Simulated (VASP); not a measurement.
# GaSb (F-43m) in VASP: relaxation of cell and atoms with LDA

Aim: the relaxation of cell and atoms of GaSb with LDA.

All numbers are computed with VASP 6.6.1; they aren't measurements. Logs are shortened: lines on timing, memory, paths and dates and some standing lists are left out, and cuts for length are marked.

### 1 The cell of the first run

Symmetry: F-43m, No. 216, cubic system. Conventional cell: a = 6.137 Å, b = 6.137 Å, c = 6.137 Å, α = 90.00°, β = 90.00°, γ = 90.00°. Within 3.5 Å of Ga (site symmetry -43m) lie 4 Sb at 2.66 Å. Within 3.5 Å of Sb (site symmetry -43m) lie 4 Ga at 2.66 Å.

### 2 Relaxation of cell and atoms, LDA

Contents of INCAR:

```
  ALGO = Normal
  EDIFF = 1E-7
  EDIFFG = -0.002
  ENCUT = 500
  GGA = CA
  GGA_COMPAT = F
  IBRION = 2
  ISIF = 3
  ISMEAR = 0
  LASPH = T
  LCHARG = F
  LREAL = F
  LWAVE = F
  NELM = 120
  NELMIN = 4
  NSW = 100
  PREC = Accurate
  SIGMA = 0.1
```

Contents of KPOINTS:

```
k-points
0
Gamma
  12 12 12
```

Contents of POSCAR:

```
GaSb
1.0
    0.0000000000      3.0686043200      3.0686043200
    3.0686043200      0.0000000000      3.0686043200
    3.0686043200      3.0686043200      0.0000000000
Ga Sb
1 1
Direct
    0.0000000000      0.0000000000      0.0000000000
    0.2500000000      0.2500000000      0.2500000000
```

Potentials or basis: VASP PAW LDA potentials, release 64 (Ga_d, Sb).

Launch:

```console
> cat potpaw_LDA.64/Ga_d/POTCAR potpaw_LDA.64/Sb/POTCAR > POTCAR
> mpirun -np 1 vasp_std > vasp.out
```

OUTCAR:

```text
EDIFF = 1E-7
   EDIFFG = -0.002
   ENCUT = 500
   GGA = CA
   IBRION = 2
   ISIF = 3
   ISMEAR = 0
   LASPH = T
   LREAL = F
   NELM = 120
   NELMIN = 4
   NSW = 100
   PREC = Accurate

 ion  position               nearest neighbor table
   1  0.000  0.000  0.000-   2 2.66   2 2.66   2 2.66   2 2.66
   2  0.250  0.250  0.250-   1 2.66   1 2.66   1 2.66   1 2.66

  LATTYP: Found a face centered cubic cell.
 ALAT       =     6.1372086400

  Lattice vectors:

 A1 = (   0.0000000000,   3.0686043200,   3.0686043200)
 A2 = (   3.0686043200,   0.0000000000,   3.0686043200)
 A3 = (   3.0686043200,   3.0686043200,   0.0000000000)

Analysis of symmetry for initial positions (statically):
=====================================================================
 Subroutine PRICEL returns:
 Original cell was already a primitive cell.

 Routine SETGRP: Setting up the symmetry group for a
 face centered cubic supercell.

 Subroutine GETGRP returns: Found 24 space group operations
 (whereof 24 operations were pure point group operations)
 out of a pool of 48 trial point group operations.

The static configuration has the point symmetry T_d .

Analysis of symmetry for dynamics (positions and initial velocities):
=====================================================================
 Subroutine PRICEL returns:
 Original cell was already a primitive cell.

 Routine SETGRP: Setting up the symmetry group for a
 face centered cubic supercell.

 Subroutine GETGRP returns: Found 24 space group operations
 (whereof 24 operations were pure point group operations)
 out of a pool of 48 trial point group operations.

The dynamic configuration has the point symmetry T_d .

 Subroutine INISYM returns: Found 24 space group operations
 (whereof 24 operations are pure point group operations),
 and found     1 'primitive' translations

----------------------------------------------------------------------------------------

                                     Primitive cell

  volume of cell :      57.7900

  direct lattice vectors                    reciprocal lattice vectors
     0.000000000  3.068604320  3.068604320    -0.162940525  0.162940525  0.162940525
     3.068604320  0.000000000  3.068604320     0.162940525 -0.162940525  0.162940525
     3.068604320  3.068604320  0.000000000     0.162940525  0.162940525 -0.162940525

  length of vectors
     4.339661847  4.339661847  4.339661847     0.282221269  0.282221269  0.282221269

  position of ions in fractional coordinates (direct lattice)
     0.000000000  0.000000000  0.000000000
     0.250000000  0.250000000  0.250000000

  ion indices of the primitive-cell ions
   primitive index   ion index
                 1           1
                 2           2

----------------------------------------------------------------------------------------

 KPOINTS: k-points

Automatic generation of k-mesh.
 Grid dimensions read from file:
 generate k-points for:   12   12   12

 Generating k-lattice:

  Cartesian coordinates                     Fractional coordinates (reciprocal lattice)
    -0.013578377  0.013578377  0.013578377     0.083333333  0.000000000  0.000000000
     0.013578377 -0.013578377  0.013578377     0.000000000  0.083333333  0.000000000
     0.013578377  0.013578377 -0.013578377     0.000000000  0.000000000  0.083333333

  Length of vectors
     0.023518439  0.023518439  0.023518439

  Shift w.r.t. Gamma in fractional coordinates (k-lattice)
     0.000000000  0.000000000  0.000000000

 Subroutine IBZKPT returns following result:
 ===========================================

 Found     72 irreducible k-points:

 Following reciprocal coordinates:
            Coordinates               Weight
  0.000000  0.000000  0.000000      1.000000
  0.083333  0.000000  0.000000      8.000000
  0.166667  0.000000  0.000000      8.000000
  0.250000  0.000000  0.000000      8.000000
  0.333333  0.000000  0.000000      8.000000
  0.416667  0.000000  0.000000      8.000000
[... 16 lines left out ...]
  0.500000  0.166667  0.000000     24.000000
 -0.416667  0.166667  0.000000     24.000000
 [... further k-points ...]
   k-points           NKPTS =     72   k-points in BZ     NKDIM =     72   number of bands    NBANDS=     13
   number of dos      NEDOS =    301   number of ions     NIONS =      2
   total plane-waves  NPLWV =  32768
   dimension x,y,z NGX =    32 NGY =   32 NGZ =   32
   dimension x,y,z NGXF=    64 NGYF=   64 NGZF=   64
   ions per type =               1   1
   NGX,Y,Z   is equivalent  to a cutoff of  12.26, 12.26, 12.26 a.u.
   NGXF,Y,Z  is equivalent  to a cutoff of  24.52, 24.52, 24.52 a.u.
 SYSTEM =  unknown system
   PREC   = accura    normal or accurate (medium, high low for compatibility)
   ISTART =      0    job   : 0-new  1-cont  2-samecut
   ICHARG =      2    charge: 1-file 2-atom 10-const
   ISPIN  =      1    spin polarized calculation?
   LNONCOLLINEAR =      F non collinear calculations
   LSORBIT =      F    spin-orbit coupling
   LASPH  =      T    aspherical Exc in radial PAW
   ENCUT  =  500.0 eV  36.75 Ry    6.06 a.u.   7.91  7.91  7.91*2*pi/ulx,y,z
   NELM   =    120;   NELMIN=  4; NELMDL= -5     # of ELM steps
   EDIFF  = 0.1E-06   stopping-criterion for ELM
   LREAL  =      F    real-space projection
   EDIFFG = -.2E-02   stopping-criterion for IOM
   NSW    =    100    number of steps for IOM
   IBRION =      2    ionic relax: 0-MD 1-quasi-New 2-CG
   NFREE  =      1    steps in history (QN), initial steepest desc. (CG)
   ISIF   =      3    stress and relaxation
   ISYM   =      2    0-nonsym 1-usesym 2-fastsym
   POTIM  = 0.5000    time-step for ionic-motion
   TEBEG  =    0.0;   TEEND  =   0.0 temperature during run
   PSTRESS=    0.0 pullay stress
   NELECT =      18.0000    total number of electrons
   NUPDOWN=      -1.0000    fix difference up-down
   EMIN   =  10.00;   EMAX   =-10.00  energy-range for DOS
   EFERMI =   0.00;   METHOD = LEGACY
   ISMEAR =     0;   SIGMA  =   0.10  broadening in eV -4-tet -1-fermi 0-gaus
   EFERMI_NEDOS =   21; number of points for ismear=-14 and -15
   IALGO  =     38    algorithm
   IMIX   =      4    mixing-type and parameters
     AMIX     =   0.40;   BMIX     =  1.00
     AMIX_MAG =   1.60;   BMIX_MAG =  1.00
  volume/ion in A,a.u.               =      28.89       194.99
  Fermi-wavevector in a.u.,A,eV,Ry     =   1.109723  2.097073 16.755387  1.231486
  Thomas-Fermi vector in A             =   2.246267
   LORBIT       =      0    0 simple, 1 ext, 2 COOP (PROOUT), +10 PAW based schemes
   GGA     = CA    functional components
   LHFCALC =     F    Hartree Fock is set to
   AEXX    =    0.0000 exact exchange contribution
   IVDW    =     0    specifies the selected vdW correction
   LEPSILON=     F    determine dielectric tensor
   LRPA    =     F    only Hartree local field effects (RPA)
 conjugate gradient relaxation of ions
 non-spin polarized calculation
 Gauss-broadening in eV      SIGMA  =   0.10
  energy-cutoff  :      500.00
  volume of cell :       57.79
 maximum number of plane-waves:      1484
   NGX = 15   NGY = 15   NGZ = 15

--------------------------------------- Ionic step        1  -------------------------------------------

 number of electron      17.9999990 magnetization

 Free energy of the ion-electron system (eV)
  ---------------------------------------------------
  ext. energy  EPLUGINS =         0.00000000
  ---------------------------------------------------
  free energy    TOTEN  =        -8.65932129 eV

  energy without entropy =       -8.65918917  energy(sigma->0) =       -8.65925523

 E-fermi :   4.6271     XC(G=0):  -9.3577

 val. band max:        4.5806980375   @ k =   0.0000   0.0000   0.0000
 cond. band min:       4.8591017642   @ k =   0.5000   0.0000   0.0000
 fundamental gap:      0.2784037267
 Fermi energy:         4.6271282011

 k-point     1 :       0.0000    0.0000    0.0000
  band No.  band energies     occupation
      1     -10.5437      2.00000
      2     -10.5437      2.00000
      3     -10.5437      2.00000
      4     -10.4958      2.00000
      5     -10.4958      2.00000
      6      -6.8714      2.00000
      7       4.3894      1.99923
      8       4.5807      1.48858
      9       4.5807      1.48858
     10       4.5807      1.48858
     11       7.3332      0.00000
     12       7.3332      0.00000
     13       7.3332      0.00000

 k-point     2 :       0.0833    0.0000    0.0000
  band No.  band energies     occupation
      1     -10.5455      2.00000
      2     -10.5429      2.00000
      3     -10.5429      2.00000
      4     -10.4959      2.00000
      5     -10.4959      2.00000
      6      -6.8009      2.00000
      7       3.1911      2.00000
      8       4.4592      1.98244
      9       4.4592      1.98244
     10       5.3490      0.00000
     11       7.4993      0.00000
[... 412 lines left out ...]
 POSITION                                       TOTAL-FORCE (eV/Angst)
 -----------------------------------------------------------------------------------
      0.00000      0.00000      0.00000         0.000000      0.000000      0.000000
      1.50728      1.50728      1.50728        -0.000000     -0.000000     -0.000000
 -----------------------------------------------------------------------------------
    total drift:                                0.000001      0.000001      0.000001

  FREE ENERGIE OF THE ION-ELECTRON SYSTEM (eV)
  ---------------------------------------------------
  free  energy   TOTEN  =        -8.6722056638 eV

  energy  without entropy=       -8.6721607958  energy(sigma->0) =       -8.67218323

--------------------------------------- Ionic step        3  -------------------------------------------

 number of electron      17.9999988 magnetization

 Free energy of the ion-electron system (eV)
  ---------------------------------------------------
  ext. energy  EPLUGINS =         0.00000000
  ---------------------------------------------------
  free energy    TOTEN  =        -8.67397872 eV

  energy without entropy =       -8.67388407  energy(sigma->0) =       -8.67393139

 E-fermi :   5.0754     XC(G=0):  -9.5281

 val. band max:        4.9954542126   @ k =   0.0000   0.0000   0.0000
 cond. band min:       5.0882041392   @ k =   0.0000   0.0000   0.0000
 fundamental gap:      0.0927499266
 Fermi energy:         5.0753515021

 k-point     1 :       0.0000    0.0000    0.0000
  band No.  band energies     occupation
      1     -10.2103      2.00000
      2     -10.2103      2.00000
      3     -10.2103      2.00000
      4     -10.1562      2.00000
      5     -10.1562      2.00000
      6      -6.7355      2.00000
      7       4.9955      1.74149
      8       4.9955      1.74149
      9       4.9955      1.74149
     10       5.0882      0.85577
     11       7.7369      0.00000
     12       7.7369      0.00000
     13       7.7369      0.00000

 k-point     2 :       0.0833    0.0000    0.0000
  band No.  band energies     occupation
      1     -10.2124      2.00000
      2     -10.2094      2.00000
      3     -10.2094      2.00000
      4     -10.1563      2.00000
      5     -10.1563      2.00000
      6      -6.6614      2.00000
      7       3.6780      2.00000
      8       4.8648      1.99709
      9       4.8648      1.99709
     10       5.9279      0.00000
     11       7.9131      0.00000
[... 376 lines left out ...]
 POSITION                                       TOTAL-FORCE (eV/Angst)
 -----------------------------------------------------------------------------------
      0.00000      0.00000      0.00000        -0.000000     -0.000000     -0.000000
      1.51412      1.51412      1.51412         0.000000      0.000000      0.000000
 -----------------------------------------------------------------------------------
    total drift:                                0.000000      0.000000      0.000001

  FREE ENERGIE OF THE ION-ELECTRON SYSTEM (eV)
  ---------------------------------------------------
  free  energy   TOTEN  =        -8.6739787208 eV

  energy  without entropy=       -8.6738840657  energy(sigma->0) =       -8.67393139

 reached required accuracy - stopping structural energy minimisation
```

Run time: 87 s. Hardware: 1 thread of AMD EPYC 7R43 (Zen 3), shared host; peak memory 0.17 GiB.

What came out:

```yaml
Free_energy: -8.6740 eV
Relaxed_volume: 27.77 Å³/atom
Relaxed_cell: a = 4.283 Å, b = 4.283 Å, c = 4.283 Å, α = 60.00°, β = 60.00°, γ = 60.00°
Space_group_after_relaxing_to_0.1_Å: F-43m (No. 216)
Energy_gained_by_relaxing: 7.3 meV/atom
Ionic_steps: 3
Pressure_after_relaxing: 0.0 GPa
Band_gap_on_the_k_mesh: 0.09 eV
```

The path:
```tsv
step	energy change (eV)	largest force (eV/Å)	pressure (GPa)	volume (Å³)
1	0.0000	0.0000	-2.02	57.79
2	-0.0129	0.0000	0.77	54.79
3	-0.0147	0.0000	0.00	55.54
```

Final structure:
```
Ga Sb
1.0
     0.00000    3.02824    3.02824
     3.02824    0.00000    3.02824
     3.02824    3.02824    0.00000
Ga Sb
1 1
Direct
  0.00000 0.00000 0.00000
  0.25000 0.25000 0.25000
```

Caveat: semilocal functionals underestimate gaps, and a narrow one can read as zero; spin-orbit coupling is left out, which moves the levels of the heavy elements.
